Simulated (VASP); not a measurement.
# CuI (P1) in VASP: notebook, part 2 of 2

VASP 6.6.1.

### 3 Single point, PBE

File INCAR:

```
SYSTEM = CuI
PREC = Accurate
ENCUT = 520
EDIFF = 1E-7
ISMEAR = 0
SIGMA = 0.05
LREAL = .False.
LASPH = .True.
NELM = 100
ALGO = Normal
ISIF = 2
LWAVE = .False.
LCHARG = .True.
GGA = PE
LELF = .True.
LVHAR = .True.
NBANDS = 16
```

File KPOINTS:

```
regular mesh
0
Gamma
  8 8 8
  0 0 0
```

File POSCAR:

```
CuI
1.0
   -0.0397112423      2.6336955265      3.1295937456
    3.1909650255     -0.0733086543      3.1631911575
    3.2149611959      2.6912891088     -0.0973048247
Cu I
1 1
Direct
    0.7484923497      0.7505853825      0.7511315825
    0.0015076503     -0.0005853825     -0.0011315825
```

Potentials or basis: VASP PAW PBE potentials, release 64 (Cu, I).

Command:

```console
> cat potpaw_PBE.64/Cu/POTCAR potpaw_PBE.64/I/POTCAR > POTCAR
> mpirun -np 1 vasp_std > vasp.out
```

OUTCAR:

```text
SYSTEM = CuI
   PREC = Accurate
   ENCUT = 520
   EDIFF = 1E-7
   ISMEAR = 0
   LREAL = .False.
   LASPH = .True.
   NELM = 100
   ISIF = 2
   GGA = PE

 ion  position               nearest neighbor table
   1  0.748  0.751  0.751-   2 2.58   2 2.62   2 2.67   2 2.70
   2  0.002  0.999  0.999-   1 2.58   1 2.62   1 2.67   1 2.70

  LATTYP: Found a triclinic cell.
 ALAT       =     4.2150052869
 B/A-ratio  =     1.0661215219
 C/A-ratio  =     1.0874403306
 COS(alpha) =     0.0084490467
 COS(beta)  =     0.5305693513
 COS(gamma) =     0.5603556059

  Lattice vectors:

 A1 = (  -3.2306762678,   2.7070041808,  -0.0335974119)
 A2 = (  -3.1909650255,   0.0733086543,  -3.1631911575)
 A3 = (  -3.2546724382,  -0.0575935823,   3.2268985703)

Analysis of symmetry for initial positions (statically):
=====================================================================
 Subroutine PRICEL returns:
 Original cell was already a primitive cell.

 Routine SETGRP: Setting up the symmetry group for a
 triclinic supercell.

 Subroutine GETGRP returns: Found  1 space group operations
[... 163 lines left out ...]
  energy without entropy =       -5.49536925  energy(sigma->0) =       -5.49536925

 E-fermi :   4.7611     XC(G=0):  -8.9745

 val. band max:        4.5075411470   @ k =   0.0000   0.0000   0.0000
 cond. band min:       5.5271511580   @ k =   0.0000   0.0000   0.0000
 fundamental gap:      1.0196100110
 Fermi energy:         4.7611333275

 k-point     1 :       0.0000    0.0000    0.0000
  band No.  band energies     occupation
      1      -9.5304      2.00000
      2       0.8299      2.00000
      3       0.8724      2.00000
      4       0.9969      2.00000
      5       2.5513      2.00000
      6       2.6719      2.00000
[... 433 lines left out ...]
      3       0.7008      2.00000
      4       1.0169      2.00000
      5       2.5056      2.00000
      6       2.6623      2.00000
[... 8 lines left out ...]
     15      14.5277      0.00000
     16      16.3438      0.00000

 [... further k-points ...]

------------------------ aborting loop because EDIFF is reached ----------------------------------------

  FORCE on cell =-STRESS in cart. coord.  units (eV):
  Direction    XX          YY          ZZ          XY          YZ          ZX
  --------------------------------------------------------------------------------------
  -------------------------------------------------------------------------------------
  Total       -0.2072720      0.6258653     -0.0988878      0.0697403      0.5651556      0.1813857
  in kB       -5.9778376     18.0502971     -2.8519767      2.0113482     16.2993946      5.2312625
  external PRESSURE =       3.0734943 kB  Pullay stress =       0.0000000 kB

 VOLUME and BASIS-vectors are now :
 -----------------------------------------------------------------------------
  energy-cutoff  :      520.00
  volume of cell :       55.55
      direct lattice vectors                 reciprocal lattice vectors
    -0.039711242  2.633695526  3.129593746    -0.153113900  0.188649448  0.158830343
     3.190965026 -0.073308654  3.163191158     0.156227762 -0.181046346  0.154341103
     3.214961196  2.691289109 -0.097304825     0.154092787  0.182025233 -0.151227241

 POSITION                                       TOTAL-FORCE (eV/Angst)
 -----------------------------------------------------------------------------------
      4.78023      3.93779      4.64363        -0.178168     -0.040844     -0.029496
      6.40036      2.61895      3.06886         0.178168      0.040844      0.029496
 -----------------------------------------------------------------------------------
    total drift:                               -0.000205      0.000062      0.000250

  FREE ENERGIE OF THE ION-ELECTRON SYSTEM (eV)
  ---------------------------------------------------
  free  energy   TOTEN  =        -5.4953692493 eV

  energy  without entropy=       -5.4953692493  energy(sigma->0) =       -5.49536925
```

OSZICAR:

```text
N       E                     dE             d eps       ncg     rms          rms(c)
DAV:   1     0.931745453725E+02    0.93175E+02   -0.75323E+03  8320   0.119E+03
DAV:   2     0.164192363878E+00   -0.93010E+02   -0.84600E+02  8960   0.227E+02
DAV:   3    -0.554772916449E+01   -0.57119E+01   -0.56299E+01 11208   0.598E+01
DAV:   4    -0.570215355402E+01   -0.15442E+00   -0.15436E+00  9944   0.923E+00
DAV:   5    -0.571062321119E+01   -0.84697E-02   -0.84695E-02 13200   0.241E+00    0.531E+00
DAV:   6    -0.563583234551E+01    0.74791E-01   -0.26433E+00  8656   0.432E+01    0.342E+00
DAV:   7    -0.549635128938E+01    0.13948E+00   -0.64100E-01  8864   0.260E+01    0.169E+00
DAV:   8    -0.549726884687E+01   -0.91756E-03   -0.32153E-02 13576   0.238E+00    0.450E-01
DAV:   9    -0.549521418834E+01    0.20547E-02   -0.84276E-03 10312   0.266E+00    0.112E-01
DAV:  10    -0.549535233466E+01   -0.13815E-03   -0.47567E-04 11264   0.183E-01    0.379E-02
DAV:  11    -0.549536783434E+01   -0.15500E-04   -0.11781E-04 10768   0.281E-01    0.137E-02
DAV:  12    -0.549536891211E+01   -0.10778E-05   -0.10740E-05 13520   0.454E-02    0.937E-03
DAV:  13    -0.549536897398E+01   -0.61870E-07   -0.32299E-06 10904   0.462E-02    0.226E-03
DAV:  14    -0.549536926820E+01   -0.29422E-06   -0.40349E-07 11368   0.487E-03    0.136E-03
DAV:  15    -0.549536924931E+01    0.18890E-07   -0.24161E-08  6848   0.263E-03
   1 F= -.54953692E+01 E0= -.54953692E+01  d E =-.371115E-15
```

Wall time 5.5 min (1 thread of AMD EPYC 7R43 (Zen 3), shared host); peak memory 0.33 GiB.

What came out:

| Property | Result |
| --- | --- |
| Free energy | -5.4954 eV |
| Pressure | 0.3 GPa |
| Largest force | 0.185 eV/Å |
| Band gap on the k mesh | 1.02 eV, direct |

Forces on the atoms (eV/Å):
```
Cu  -0.178 -0.041 -0.029
I    0.178  0.041  0.029
```

Caveat: spin-orbit coupling is left out, which moves the levels of the heavy elements. Expect the measured gap to be larger: semilocal functionals such as PBE lack the derivative discontinuity.
